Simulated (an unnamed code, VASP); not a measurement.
**Two plane-wave programs on NaCl**

```
Na Cl
1.0
     4.67336    0.00000    0.00000
    -2.33668    4.04725    0.00000
     0.00000    0.00000    5.51350
Na Cl
2 2
Cartesian
  0.0000 2.6982 1.3784
  2.3367 1.3491 4.1351
  2.3367 1.3491 1.3784
  0.0000 2.6982 4.1351
```

Alike in both runs: task single point; functional r2SCAN; k mesh 6 × 6 × 4; no spin polarisation.

|  | VASP | unnamed code |
| --- | --- | --- |
| version | VASP 6.6.1 | unnamed code |
| potentials or method | VASP PAW PBE potentials, release 64 (Na_pv, Cl) | plane waves, PAW |
| plane-wave cutoff (eV) | 520 | 500 |
| occupations | gaussian, width 0.01 eV | fixed |
| valence electrons in the cell | 28 | 32 |

```tsv
	VASP	unnamed code	unnamed code less VASP
gap on the k mesh at the Fermi level (eV)	5.54	5.53	-0.012
pressure (GPa)	0.5	0.7	+0.19
traceless stress, the component that is largest in VASP (GPa)	0.02	0.10	+0.075
```

VASP's potentials were made for PBE, not for r2SCAN. VASP's potentials hold 28 valence electrons a cell and the unnamed code's 32, so a difference there can come from the potentials and not from the codes.

How long it took:

|  | VASP | unnamed code |
| --- | --- | --- |
| wall time | not given | 3.9 s |
| run on | 1 core | 2 threads |
| processor | Intel Xeon 8259CL | Arm Neoverse V1 |
| launch command | `mpirun -np 1 vasp_std > vasp.out` | `dft run input.yaml --threads 2 --pin off --max-ram 2764MiB --backend cpu --events-out ev --progress --plain --runs-dir out` |

Each run was timed once on a shared host, so it is rough. A run may also have computed things that aren't shown. The unnamed code was a development build.
